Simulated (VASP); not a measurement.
# Hg (P6_3/mmc) in VASP: further runs, part 2 of 2

VASP 6.6.1. Earlier steps stand in the parts before.

### Step 3. Single point, PBE+D3(BJ)

INCAR

```
ALGO = Normal
EDIFF = 1E-6
ENCUT = 520
GGA = PE
ISIF = 2
ISMEAR = 0
IVDW = 12
LASPH = T
LCHARG = F
LREAL = F
LWAVE = F
NBANDS = 32
NELM = 100
PREC = Accurate
SIGMA = 0.15
```

KPOINTS

```
k-points
0
Gamma
  18 18 6
```

POSCAR

```
Hg
1.0
    3.2836595127      0.0000000000      0.0000000000
   -1.6418297564      2.8437325553      0.0000000000
    0.0000000000      0.0000000000     10.9383344469
Hg
4
Direct
    0.0000000000      0.0000000000      0.0000000000
    0.3333333333      0.6666666667      0.2500000000
    0.0000000000      0.0000000000      0.5000000000
    0.6666666667      0.3333333333      0.7500000000
```

Potentials or basis: VASP PAW PBE potentials, release 64 (Hg).

Run with:

```sh
$ cat potpaw_PBE.64/Hg/POTCAR > POTCAR
$ mpirun -np 1 vasp_std > vasp.out
```

OUTCAR:

```text
EDIFF = 1E-6
   ENCUT = 520
   GGA = PE
   ISIF = 2
   ISMEAR = 0
   IVDW = 12
   LASPH = T
   LREAL = F
   NELM = 100
   PREC = Accurate
 IVDW          = 12

 ion  position               nearest neighbor table
   1  0.000  0.000  0.000-   2 3.33   4 3.33   2 3.33   4 3.33   4 3.33   2 3.33
   2  0.333  0.667  0.250-   1 3.33   3 3.33   1 3.33   3 3.33   1 3.33   3 3.33
   3  0.000  0.000  0.500-   2 3.33   4 3.33   2 3.33   4 3.33   4 3.33   2 3.33
   4  0.667  0.333  0.750-   1 3.33   3 3.33   1 3.33   3 3.33   1 3.33   3 3.33

  LATTYP: Found a hexagonal cell.
 ALAT       =     3.2836595127
 C/A-ratio  =     3.3311414916

  Lattice vectors:

 A1 = (   3.2836595127,   0.0000000000,   0.0000000000)
 A2 = (  -1.6418297564,   2.8437325553,   0.0000000000)
 A3 = (   0.0000000000,   0.0000000000,  10.9383344469)

Analysis of symmetry for initial positions (statically):
=====================================================================
 Subroutine PRICEL returns:
 Original cell was already a primitive cell.

 Routine SETGRP: Setting up the symmetry group for a
 hexagonal supercell.

 Subroutine GETGRP returns: Found 24 space group operations
[... 170 lines left out ...]

 E-fermi :   1.8804     XC(G=0): -10.4262

 val. band max:        1.8783171714   @ k =   0.3333   0.1667   0.0000
 cond. band min:       1.8847589669   @ k =   0.2778   0.2778   0.0000
 fundamental gap:      0.0064417956
 Fermi energy:         1.8803840370

 k-point     1 :       0.0000    0.0000    0.0000
  band No.  band energies     occupation
      1      -6.2762      2.00000
      2      -5.4610      2.00000
      3      -5.4083      2.00000
      4      -5.4006      2.00000
      5      -4.6675      2.00000
      6      -4.6138      2.00000
[... 829 lines left out ...]
     31       8.4062      0.00000
     32       9.1560      0.00000

 [... further k-points ...]

------------------------ aborting loop because EDIFF is reached ----------------------------------------

 Edisp (eV)   -1.63974

 E8    (eV) :    -0.7433

  FORCE on cell =-STRESS in cart. coord.  units (eV):
  Direction    XX          YY          ZZ          XY          YZ          ZX
  --------------------------------------------------------------------------------------
  -------------------------------------------------------------------------------------
  Total       0.21199     0.21199    -0.20056    -0.00000     0.00000     0.00000
  in kB       3.32533     3.32533    -3.14597    -0.00000     0.00000     0.00000
  external pressure =        1.17 kB  Pullay stress =        0.00 kB

 VOLUME and BASIS-vectors are now :
 -----------------------------------------------------------------------------
  energy-cutoff  :      520.00
  volume of cell :      102.14
      direct lattice vectors                 reciprocal lattice vectors
     3.283659513  0.000000000  0.000000000     0.304538274  0.175825254  0.000000000
    -1.641829756  2.843732555  0.000000000     0.000000000  0.351650509  0.000000000
     0.000000000  0.000000000 10.938334447     0.000000000  0.000000000  0.091421597

 POSITION                                       TOTAL-FORCE (eV/Angst)
 -----------------------------------------------------------------------------------
      0.00000      0.00000      0.00000         0.000000      0.000000      0.000000
     -0.00000      1.89582      2.73458         0.000000     -0.000000      0.000000
      0.00000      0.00000      5.46917         0.000000      0.000000      0.000000
      1.64183      0.94791      8.20375        -0.000000      0.000000     -0.000000
 -----------------------------------------------------------------------------------
    total drift:                               -0.000000      0.000000      0.000000

  FREE ENERGIE OF THE ION-ELECTRON SYSTEM (eV)
  ---------------------------------------------------
  free  energy   TOTEN  =        -2.2067665724 eV

  energy  without entropy=       -2.1933344787  energy(sigma->0) =       -2.20005053
```

stdout:

```text
POSCAR found type information on POSCAR Hg
 POSCAR found :  1 types and       4 ions
 scaLAPACK will be used
 LDA part: xc-table for (Slater+PW92), standard interpolation
 POSCAR, INCAR and KPOINTS ok, starting setup
 FFT: planning ... GRIDC
 FFT: planning ... GRID_SOFT
 FFT: planning ... GRID
 WAVECAR not read
 entering main loop
```

Wall time 5.5 min (1 thread of Intel Xeon 6975P-C (Granite Rapids), shared host); peak memory 0.46 GiB.

What came out:

```
Free energy                : -2.2068 eV
Pressure                   : 0.1 GPa
Band gap on the k mesh     : zero (bands 24 and 25 overlap by 1.28 eV)
Dispersion energy per atom : -0.410 eV
```

Levels at points of the mesh, in eV from the Fermi level:
```csv
k point,band 20,band 21,band 22,band 23,band 24,band 25,band 26,band 27,band 28,band 29
"(0.00, 0.00, 0.00)",-5.76,-5.76,-5.54,-5.54,-1.70,-1.08,6.16,6.16,12.39,12.39
"(0.50, 0.00, 0.00)",-5.40,-2.03,-1.92,-0.83,-0.61,-0.36,-0.28,2.67,2.87,4.74
"(0.00, 0.00, 0.50)",-5.62,-5.62,-5.62,-4.17,-4.17,2.10,2.10,10.56,10.56,12.71
"(0.50, 0.00, 0.50)",-5.41,-1.78,-1.78,-1.47,-1.47,1.02,1.02,1.50,1.50,6.50
```

Caveat: spin-orbit coupling is left out, which moves the levels of the heavy elements.

### Step 4. Single point, PBE+D3(BJ)

INCAR

```
PREC = Accurate
ENCUT = 520
EDIFF = 1E-7
ISMEAR = 0
SIGMA = 0.15
LREAL = False
LASPH = True
NELM = 100
ALGO = Normal
ISIF = 2
LWAVE = False
LCHARG = True
GGA = PE
IVDW = 12
LELF = True
LVHAR = True
NBANDS = 32
```

KPOINTS

```
regular mesh
0
Gamma
  18 18 6
```

POSCAR

```
Hg
1.0
    3.0580184437      0.0000000000      0.0000000000
   -1.5290092219      2.6483216574      0.0000000000
    0.0000000000      0.0000000000     12.6120950055
Hg
4
Direct
    0.0000000000      0.0000000000      0.0000000000
    0.3333333333      0.6666666667      0.2500000000
    0.0000000000      0.0000000000      0.5000000000
    0.6666666667      0.3333333333      0.7500000000
```

Run with:

```sh
$ cat potpaw_PBE.64/Hg/POTCAR > POTCAR
$ mpirun -np 1 vasp_std > vasp.out
```

Run time: 7.2 min. Hardware: 1 thread of Intel Xeon 6975P-C (Granite Rapids), shared host; peak memory 0.47 GiB.

It converged, with:

| Property | Result |
| --- | --- |
| Free energy | -1.9939 eV |
| Pressure | 0.4 GPa |
| Band gap on the k mesh | zero (bands 24 and 25 overlap by 2.34 eV) |
| Dispersion energy per atom | -0.411 eV |

Stress tensor (GPa, compression positive):
```
 1.88  0.00  0.00
 0.00  1.88  0.00
 0.00  0.00 -2.61
```

Levels at points of the mesh, in eV from the Fermi level:
```csv
k point,band 20,band 21,band 22,band 23,band 24,band 25,band 26,band 27,band 28,band 29
"(0.00, 0.00, 0.00)",-6.05,-6.05,-5.96,-5.96,-3.91,-2.03,2.75,2.76,8.09,13.03
"(0.50, 0.00, 0.00)",-5.50,-1.31,-1.30,-0.62,-0.49,-0.38,-0.23,1.39,1.39,4.13
"(0.00, 0.00, 0.50)",-5.99,-5.99,-5.99,-5.19,-5.19,-0.20,-0.20,5.98,5.98,14.54
"(0.50, 0.00, 0.50)",-5.50,-1.13,-1.13,-1.07,-1.07,0.53,0.53,0.75,0.75,5.07
```

Caveat: spin-orbit coupling is left out, which moves the levels of the heavy elements.

### Step 5. Single point, PBE+D3(BJ)

INCAR

```
  PREC = Accurate
  ENCUT = 520
  EDIFF = 1E-6
  ISMEAR = 0
  SIGMA = 0.15
  LREAL = F
  LASPH = T
  NELM = 100
  ALGO = Normal
  ISIF = 2
  LWAVE = F
  LCHARG = F
  GGA = PE
  IVDW = 12
  NBANDS = 32
```

KPOINTS is that of step 4.

POSCAR

```
Hg
1.0
    3.3832244198      0.0000000000      0.0000000000
   -1.6916122099      2.9299582942      0.0000000000
    0.0000000000      0.0000000000     10.3039993053
Hg
4
Direct
    0.0000000000      0.0000000000      0.0000000000
    0.3333333333      0.6666666667      0.2500000000
    0.0000000000      0.0000000000      0.5000000000
    0.6666666667      0.3333333333      0.7500000000
```

Run with:

```sh
$ cat potpaw_PBE.64/Hg/POTCAR > POTCAR
$ mpirun -np 1 vasp_std > vasp.out
```

Run time: 8.1 min. Hardware: 1 thread of Intel Xeon 6975P-C (Granite Rapids), shared host; peak memory 0.49 GiB.

The run converged. Its results:

| Quantity | Value |
| --- | --- |
| Free energy | -2.2139 eV |
| Pressure | 0.2 GPa |
| Band gap on the k mesh | zero (bands 24 and 25 overlap by 0.94 eV) |
| Dispersion energy per atom | -0.410 eV |

Stress tensor (GPa, compression positive):
```
0.05 0.00 0.00
0.00 0.05 0.00
0.00 0.00 0.35
```

Levels at points of the mesh, in eV from the Fermi level:
```csv
k point,band 22,band 23,band 24,band 25,band 26,band 27
"(0.00, 0.00, 0.00)",-5.54,-5.54,-0.82,-0.73,7.65,7.67
"(0.50, 0.00, 0.00)",-2.38,-1.10,-0.77,-0.50,-0.38,3.21
"(0.00, 0.00, 0.50)",-5.66,-3.89,-3.89,3.12,3.12,11.49
"(0.50, 0.00, 0.50)",-2.22,-1.81,-1.81,1.13,1.13,1.72
```

Caveat: spin-orbit coupling is left out, which moves the levels of the heavy elements.

### Step 6. The runs side by side

| cell | gap on the mesh (eV) | pressure (GPa) |
| --- | --- | --- |
| a = 3.141, b = 3.141, c = 11.957 Å, angles 90.0, 90.0, 120.0°, 4 atoms | none | 0.0 |
| a = 3.284, b = 3.284, c = 10.938 Å, angles 90.0, 90.0, 120.0°, 4 atoms | none | 0.1 |
| a = 3.058, b = 3.058, c = 12.612 Å, angles 90.0, 90.0, 120.0°, 4 atoms | none | 0.4 |
| a = 3.383, b = 3.383, c = 10.304 Å, angles 90.0, 90.0, 120.0°, 4 atoms | none | 0.2 |

Alike in all rows: task single point; level PBE+D3(BJ); potentials or basis VASP PAW PBE potentials, release 64 (Hg); no spin polarisation; k mesh 18 × 18 × 6; cutoff (eV) 520; smearing gaussian 0.15 eV.

Caveats: spin-orbit coupling is left out, which moves the levels of the heavy elements.

Total energies depend on the potentials used, so only differences within one code and one set of settings carry meaning.

The gap in the log of VASP goes by the Fermi energy; the results here count the filled bands.